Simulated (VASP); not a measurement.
A run of VASP 6.6.1:

The input INCAR:

```
ALGO = Normal ; EDIFF = 1E-6
ENCUT = 500 ; GGA = PE
GGA_COMPAT = False ; ISIF = 2
ISMEAR = 0 ; LASPH = True
LCHARG = False ; LREAL = False
LWAVE = False ; NBANDS = 30
NELM = 120 ; PREC = Accurate
SIGMA = 0.1
```

KPOINTS

```
k-points
0
Gamma
  4 4 4
```

POSCAR

```
TaSi4W
1.0
    2.3057976458     -4.0050517613      0.0000000000
    2.3057976458      4.0050517613      0.0000000000
    0.0000000000      0.0000000000      4.6238204981
Ta Si W
1 4 1
Direct
    0.0000000000      0.0000000000      0.0000000000
    0.1653750107      0.8346249893      0.5000000000
    0.8346249893      0.1653750107      0.5000000000
    0.6650294748      0.3349705252      0.0000000000
    0.3349705252      0.6650294748      0.0000000000
    0.5000000000      0.5000000000      0.5000000000
```

Potentials or basis: VASP PAW PBE potentials, release 64 (Ta_pv, Si, W_sv).

Run with:

```sh
$ cat potpaw_PBE.64/Ta_pv/POTCAR potpaw_PBE.64/Si/POTCAR potpaw_PBE.64/W_sv/POTCAR > POTCAR
$ mpirun -np 1 vasp_std > vasp.out
```

Hardware: 1 thread of Intel Xeon 8481C, on a shared host.

Q: Estimate the wall time of this run.

A: Run time: 46 s on 1 thread of Intel Xeon 8481C, with other jobs on the host, peak memory 0.23 GiB. Counts: scf iterations 13, k points 21.
